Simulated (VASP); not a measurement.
Crystal: AlGaBi2.

```
CELL_PARAMETERS angstrom
4.51305 0.00000 0.00000
0.00000 4.51305 0.00000
0.00000 0.00000 6.33535
ATOMIC_POSITIONS crystal
Al 0.00000 0.00000 0.00000
Bi 0.00000 0.50000 0.25042
Bi 0.50000 0.00000 0.74958
Ga 0.50000 0.50000 0.50000
```

Base run:

- Program: VASP 6.6.1
- Functional: PBE
- Potentials or basis: VASP PAW PBE potentials, release 64 (Al, Bi_d, Ga_d)
- Cutoff: 500 eV
- k mesh: 4 × 4 × 4, shifted
- Occupations: fermi-dirac, width 0.02 eV
- Spin: no spin polarisation

Its results: band gap on the k mesh 0.41 eV (least direct gap 0.65 eV); pressure 1.6 GPa; largest force 0.050 eV/Å.

Problem. The run is repeated on the same cell with these changes: k mesh from 4 × 4 × 4, shifted to 4 × 4 × 4, through Γ. What comes out?

Solution. Band gap on the k mesh zero (bands 23 and 24 overlap by 0.29 eV); pressure 1.7 GPa; largest force 0.074 eV/Å.

Caveats: spin-orbit coupling is left out, which moves the levels of the heavy elements; a shifted mesh leaves out Γ, where band edges can lie (at least some runs).

A k mesh can miss the band edges.

Cost: of two timed runs behind this (PBE single point; inputs of 4 atoms), the shorter needed 42 s of wall time and the longer 47 s, on one MPI rank of AMD EPYC (Zen 4) or Intel Xeon Platinum 8375C (Ice Lake). Launch command: `mpirun -np 1 vasp_std > vasp.out`. The hosts were shared, so the times are rough.
